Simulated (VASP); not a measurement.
Crystal: PbSe.

```xyz
8
Lattice="4.3912 0.0250 0.0066 0.0433 7.5364 -0.0396 0.0118 -0.0409 7.5357" Properties=species:S:1:pos:R:3 pbc="T T T"
Pb    1.9152    1.1461    5.6011
Pb    0.2169    5.0726    5.6752
Pb    4.1580    2.5814    1.8662
Pb    2.2671    6.2060    1.8452
Se    0.0093    0.2470    0.0427
Se    2.2305    3.6760    0.1419
Se    0.1654   -0.2055    3.7770
Se    2.3765    3.8381    3.5587
```

```yaml
Program: VASP 6.6.1
Task: relaxation of cell and atoms
Functional: PBE
Potentials_or_basis: VASP PAW PBE potentials, release 64 (Pb_d, Se)
Cutoff: 600 eV
k_mesh: 4 × 2 × 2
Occupations: gaussian, width 0.1 eV
Spin: no spin polarisation
```

At the start: pressure 0.9 GPa; volume 31.17 Å³/atom.

Question: Where does the relaxation end?

Answer: Over 36 steps the energy falls by 85.7 meV/atom and the volume is 31.97 Å³/atom (+2.6 %); space group P1 (No. 1, to 0.1 Å) before, Pnma (No. 62, to 0.1 Å).

Step by step:
```tsv
step	energy change (eV)	largest force (eV/Å)	pressure (GPa)	volume (Å³)
1	0.0000	1.6477	0.90	249.37
2	-0.2628	0.8838	-0.86	255.70
3	-0.3177	0.5132	-1.89	260.41
4	-0.4849	0.3809	-0.28	248.04
5	-0.5008	0.3969	0.51	243.23
6	-0.5433	0.2928	0.33	243.82
7	-0.5740	0.3313	0.14	244.88
8	-0.5993	0.2184	-0.13	246.62
9	-0.6142	0.2141	-0.52	249.45
10	-0.6256	0.1768	0.18	246.10
11	-0.6256	0.1746	0.18	246.10
12	-0.6340	0.1349	0.17	246.44
13	-0.6418	0.0909	0.18	247.00
14	-0.6427	0.1173	0.19	247.27
15	-0.6492	0.1243	-0.18	250.19
16	-0.6499	0.1270	-0.29	251.26
17	-0.6554	0.1032	-0.12	250.98
18	-0.6574	0.0928	0.05	250.72
19	-0.6575	0.0984	0.09	250.67
20	-0.6605	0.1045	0.06	251.24
21	-0.6668	0.1422	0.00	252.90
22	-0.6654	0.2390	0.00	256.20
23	-0.6688	0.1608	-0.01	254.19
24	-0.6734	0.1381	0.00	254.73
25	-0.6796	0.1188	0.06	256.33
26	-0.6819	0.0789	-0.06	257.06
27	-0.6826	0.0441	-0.18	257.87
28	-0.6838	0.0421	-0.01	256.91
29	-0.6838	0.0423	0.02	256.77
30	-0.6842	0.0334	0.01	256.72
31	-0.6848	0.0312	-0.01	256.58
32	-0.6852	0.0282	-0.01	256.41
33	-0.6855	0.0264	-0.01	256.15
34	-0.6852	0.0498	-0.01	255.63
35	-0.6856	0.0329	0.00	256.00
36	-0.6859	0.0213	0.00	255.74
```

Final structure:
```
Pb Se
1.0
     4.27114    0.00365    0.00731
     0.00799    7.63401    0.00271
     0.01390    0.00160    7.84327
Pb Se
4 4
Direct
  0.50337 0.17218 0.78222
  0.99672 0.67231 0.71718
  0.00057 0.32773 0.21763
  0.49817 0.82769 0.28237
  0.00346 0.01598 0.99090
  0.50253 0.48428 0.00962
  0.99642 0.98450 0.49073
  0.49876 0.51533 0.50934
```

The PBE cell relaxation behind this (8 atoms in its input) took 31 min of wall time on one MPI rank of Intel Xeon 6975P-C (Granite Rapids). Launch command: `mpirun -np 1 vasp_std > vasp.out`. The host was shared, so the time is rough.
